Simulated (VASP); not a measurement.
Runs of VASP 6.6.1 on Pb. The structure is that of space group P6_3/mmc (No. 194), or close to it. The cells are those of the table. This isn't the form of Pb at room conditions, which is fcc.

```tsv
task	level	spin	cell	k mesh	cutoff (eV)	grid for exact exchange (PRECFOCK)	share of exact exchange	screening parameter	gap on the mesh (eV)	pressure (GPa)	moment (μB)	relaxed volume (Å³/atom)
single point	HSE06	off	a = 3.548, b = 3.548, c = 5.700 Å, angles 90.0, 90.0, 120.0°, 2 atoms	6 × 6 × 4	520	Normal	0.25	0.2079 1/Å	none	(b)	-	-
single point	HSE06	non-collinear, zero start, SOC	a = 3.480, b = 3.480, c = 5.590 Å, angles 90.0, 90.0, 120.0°, 2 atoms	4 × 4 × 2	520	Normal	0.25	0.2079 1/Å	-	0.3	0.00	-
single point	PBE0	off	a = 3.548, b = 3.548, c = 5.700 Å, angles 90.0, 90.0, 120.0°, 2 atoms	6 × 6 × 4	520	Normal	0.25	-	none	-0.1	-	-
single point	PBEsol	non-collinear, zero start, SOC	a = 3.480, b = 3.480, c = 5.590 Å, angles 90.0, 90.0, 120.0°, 2 atoms	7 × 7 × 4	520	-	-	-	-	0.8	0.00	-
relaxation of cell and atoms	r2SCAN	off	relaxed from a = 3.480, b = 3.480, c = 5.590 Å, angles 90.0, 90.0, 120.0°, 2 atoms	9 × 9 × 5	600	-	-	-	none	0.0	-	(a)
relaxation of cell and atoms	BLYP	off	relaxed from a = 3.480, b = 3.480, c = 5.590 Å, angles 90.0, 90.0, 120.0°, 2 atoms	9 × 9 × 5	600	-	-	-	none	0.0	-	34.97
```

Alike in all rows: potentials or basis VASP PAW PBE potentials, release 64 (Pb_d); smearing fermi-dirac 0.05 eV.

Question: Fill in the values left out.

Answer: (a) 30.93; (b) 0.1.

Caveats: some runs use coarse meshes; the PAW data sets were made with another functional, which shifts forces and pressure a little; spin-orbit coupling is left out, which moves the levels of the heavy elements (at least some runs); the volume moved by over 15 % at a fixed basis, so the end points are rough (at least some runs).

A k mesh can miss the band edges, and rows without SOC leave out spin-orbit coupling on Pb.

A gap of «none» marks levels without a gap at the run's occupations.

Wall-clock times with 2 atoms in the input: PBEsol single point with spin-orbit coupling, 74 s on one MPI rank; BLYP cell relaxation, 2.6 min on one MPI rank; r2SCAN cell relaxation, 7.9 min on one MPI rank; HSE06 single point, 57 min on 2 MPI ranks; PBE0 single point, 77 min on 2 MPI ranks; HSE06 single point with spin-orbit coupling, 1.8 h on one MPI rank. They ran on various AMD EPYC and Intel Xeon processors. Launch command of the longest: `mpirun -np 1 vasp_ncl > vasp.out`. Each time covers all that its run computed. The hosts were shared with other jobs, which can slow a run.
